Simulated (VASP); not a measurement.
# HgS (P3_221) in VASP: notebook, part 2 of 2

VASP 6.6.1. The steps go on from the part before.

**5. Single point, PBE**

This run uses another cell than the first one, of 25.43 Å³/atom.

The input, INCAR:

```
ALGO = Normal
EDIFF = 1E-6
ENCUT = 500
GGA = PE
GGA_COMPAT = F
ISIF = 2
ISMEAR = 0
LASPH = T
LCHARG = F
LREAL = F
LWAVE = F
NBANDS = 36
NELM = 120
PREC = Accurate
SIGMA = 0.01
```

The input, KPOINTS:

```
k-points
0
Gamma
  5 5 2
```

The input, POSCAR:

```
HgS
1.0
    4.2527101794      0.0000000000      0.0000000000
   -2.1263550897      3.6829547438      0.0000000000
    0.0000000000      0.0000000000      9.7427589538
Hg S
3 3
Direct
    0.7198000000      0.0000000000      0.6666666667
    0.0000000000      0.7198000000      0.3333333333
    0.2802000000      0.2802000000      0.0000000000
    0.4889000000      0.0000000000      0.1666666667
    0.0000000000      0.4889000000      0.8333333333
    0.5111000000      0.5111000000      0.5000000000
```

Potentials or basis: VASP PAW PBE potentials, release 64 (Hg, S).

Command:

```console
> cat potpaw_PBE.64/Hg/POTCAR potpaw_PBE.64/S/POTCAR > POTCAR
> mpirun -np 1 vasp_std > vasp.out
```

OUTCAR:

```text
EDIFF = 1E-6
   ENCUT = 500
   GGA = PE
   ISIF = 2
   ISMEAR = 0
   LASPH = T
   LREAL = F
   NELM = 120
   PREC = Accurate

 ion  position               nearest neighbor table
   1  0.720  0.000  0.667-   5 2.43   6 2.43   5 3.17   6 3.17   3 3.85   2 3.85
   2  0.000  0.720  0.333-   4 2.43   6 2.43   4 3.17   6 3.17   3 3.85   1 3.85
   3  0.280  0.280  0.000-   4 2.43   5 2.43   4 3.17   5 3.17   2 3.85   1 3.85
   4  0.489  0.000  0.167-   2 2.43   3 2.43   2 3.17   3 3.17
   5  0.000  0.489  0.833-   1 2.43   3 2.43   1 3.17   3 3.17
   6  0.511  0.511  0.500-   1 2.43   2 2.43   1 3.17   2 3.17
[... 583 lines left out ...]
  -------------------------------------------------------------------------------------
  Total        0.0174971      0.0174971     -0.8492739      0.0000000      0.0000000      0.0000000
  in kB        0.1837098      0.1837098     -8.9169069      0.0000000      0.0000000      0.0000000
  external PRESSURE =      -2.8498291 kB  Pullay stress =       0.0000000 kB

 VOLUME and BASIS-vectors are now :
 -----------------------------------------------------------------------------
  energy-cutoff  :      500.00
  volume of cell :      152.60
      direct lattice vectors                 reciprocal lattice vectors
     4.252710179  0.000000000  0.000000000     0.235144169  0.135760560  0.000000000
    -2.126355090  3.682954744  0.000000000     0.000000000  0.271521121  0.000000000
     0.000000000  0.000000000  9.742758954     0.000000000  0.000000000  0.102640331

 POSITION                                       TOTAL-FORCE (eV/Angst)
 -----------------------------------------------------------------------------------
      3.06110      0.00000      6.49517         0.061541      0.000000     -0.000000
     -1.53055      2.65099      3.24759        -0.030771      0.053296      0.000000
      0.59580      1.03196      0.00000        -0.030771     -0.053296      0.000000
      2.07915      0.00000      1.62379        -0.203049      0.000000      0.000000
     -1.03958      1.80060      8.11897         0.101524     -0.175845     -0.000000
      1.08678      1.88236      4.87138         0.101524      0.175845      0.000000
 -----------------------------------------------------------------------------------
    total drift:                               -0.000001     -0.000000     -0.000000

  FREE ENERGIE OF THE ION-ELECTRON SYSTEM (eV)
  ---------------------------------------------------
  free  energy   TOTEN  =       -13.6034330760 eV

  energy  without entropy=      -13.6034330760  energy(sigma->0) =      -13.60343308
```

OSZICAR:

```text
N       E                     dE             d eps       ncg     rms          rms(c)
DAV:   1     0.380681463557E+03    0.38068E+03   -0.24921E+04   720   0.132E+03
DAV:   2     0.919240450948E+01   -0.37149E+03   -0.35756E+03   768   0.323E+02
DAV:   3    -0.149712338656E+02   -0.24164E+02   -0.23951E+02   860   0.797E+01
DAV:   4    -0.152953139167E+02   -0.32408E+00   -0.32351E+00   808   0.921E+00
DAV:   5    -0.153001728498E+02   -0.48589E-02   -0.48586E-02   828   0.117E+00    0.150E+01
DAV:   6    -0.136081920423E+02    0.16920E+01   -0.38549E+00   912   0.177E+01    0.119E+01
DAV:   7    -0.136191373336E+02   -0.10945E-01   -0.12292E+00   760   0.487E+00    0.520E+00
DAV:   8    -0.136059321150E+02    0.13205E-01   -0.13819E-01   796   0.300E+00    0.631E-01
DAV:   9    -0.136031982518E+02    0.27339E-02   -0.22005E-02   768   0.133E+00    0.168E-01
DAV:  10    -0.136033489202E+02   -0.15067E-03   -0.13434E-03   788   0.208E-01    0.142E-01
DAV:  11    -0.136033975886E+02   -0.48668E-04   -0.25191E-04   744   0.102E-01    0.571E-02
DAV:  12    -0.136034354376E+02   -0.37849E-04   -0.79156E-05   736   0.589E-02    0.348E-02
DAV:  13    -0.136034341664E+02    0.12712E-05   -0.20421E-06   572   0.121E-02    0.201E-02
DAV:  14    -0.136034331352E+02    0.10312E-05   -0.73661E-06   736   0.176E-02    0.183E-03
DAV:  15    -0.136034330760E+02    0.59237E-07   -0.95917E-07   360   0.491E-03
   1 F= -.13603433E+02 E0= -.13603433E+02  d E =-.136926E-40
```

stdout:

```text
POSCAR found type information on POSCAR HgS
 POSCAR found :  2 types and       6 ions
 scaLAPACK will be used
 LDA part: xc-table for (Slater+PW92), standard interpolation
 POSCAR, INCAR and KPOINTS ok, starting setup
 FFT: planning ... GRIDC
 FFT: planning ... GRID_SOFT
 FFT: planning ... GRID
 WAVECAR not read
 entering main loop
```

Wall time 37 s (1 thread of Intel Xeon Platinum 8124M at 3.00GHz (Skylake/Cascade Lake), shared host); peak memory 0.26 GiB.

What came out:

| Item | Value |
| --- | --- |
| Free energy | -13.6034 eV |
| Pressure | -0.3 GPa |
| Largest force | 0.203 eV/Å |
| Band gap on the k mesh | 1.23 eV |

Forces on the atoms (eV/Å):
```
Hg   0.062  0.000  0.000
Hg  -0.031  0.053  0.000
Hg  -0.031 -0.053  0.000
S   -0.203  0.000  0.000
S    0.102 -0.176  0.000
S    0.102  0.176  0.000
```

Caveat: spin-orbit coupling is left out, which moves the levels of the heavy elements.

**6. Overview**

```csv
cell,gap on the mesh (eV),pressure (GPa),largest force (eV/Å)
"a = 4.145, b = 4.145, c = 9.496 Å, angles 90.0, 90.0, 120.0°, 6 atoms",1.47,4.6,0.42
"a = 4.182, b = 4.182, c = 9.580 Å, angles 90.0, 90.0, 120.0°, 6 atoms",1.38,2.8,0.19
"a = 4.217, b = 4.217, c = 9.662 Å, angles 90.0, 90.0, 120.0°, 6 atoms",1.30,1.1,0.05
"a = 4.253, b = 4.253, c = 9.743 Å, angles 90.0, 90.0, 120.0°, 6 atoms",1.23,-0.3,0.20
```

Alike in all rows: task single point; level PBE; potentials or basis VASP PAW PBE potentials, release 64 (Hg, S); no spin polarisation; k mesh 5 × 5 × 2; cutoff (eV) 500; smearing gaussian 0.01 eV.

Caveats: spin-orbit coupling is left out, which moves the levels of the heavy elements; the cell stands under pressure (at least some runs).

Absolute energies hang on the potentials; compare differences alone.
